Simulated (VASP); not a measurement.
Write the native input for VASP 6.6.1 that does the following.

```
Task                   : single point
Functional             : PBE
Potentials or basis    : VASP PAW PBE potentials, release 64 (Li_sv)
Cutoff                 : 520 eV
k mesh                 : 4 × 4 × 4
Occupations            : gaussian, width 0.1 eV
Spin                   : no spin polarisation
Dipole correction      : no
Further INCAR settings : ALGO = Normal; EDIFF = 1e-07; NBANDS = 14
```

The structure of Li lies in POSCAR:

```
Li
1.0
    4.2596870018      0.0000000000      0.0000000000
    0.0000000000      4.2596870018      0.0000000000
    0.0000000000      0.0000000000      4.3585832825
Li
4
Direct
    0.7498042840      0.7501728633      0.0000000000
    0.2498271367      0.7498042840      0.5000000000
    0.2501957160      0.2498271367      0.0000000000
    0.7501728633      0.2501957160      0.5000000000
```

The input as run:

INCAR

```
SYSTEM = Li
ALGO = Normal
EDIFF = 1E-7
ENCUT = 520
GGA = PE
ISIF = 2
ISMEAR = 0
LASPH = .TRUE.
LCHARG = .FALSE.
LREAL = .FALSE.
LWAVE = .FALSE.
NBANDS = 14
NELM = 100
PREC = Accurate
SIGMA = 0.1
```

KPOINTS

```
k-points
0
G
  4 4 4
  0 0 0
```

Potentials or basis: VASP PAW PBE potentials, release 64 (Li_sv).

Command:

```console
$ cat potpaw_PBE.64/Li_sv/POTCAR > POTCAR
$ mpirun -np 1 vasp_std > vasp.out
```

It gave:

| Quantity | Value |
| --- | --- |
| Band gap on the k mesh | zero (bands 6 and 7 overlap by 1.93 eV) |

Caveat: the k points lie up to 0.37 Å⁻¹ apart, too coarse for converged energies and pressures of a metal.

It took 8.2 s on 1 thread of Intel(R) Xeon(R) 6975P-C (Granite Rapids) (shared host), peak memory 0.16 GiB.
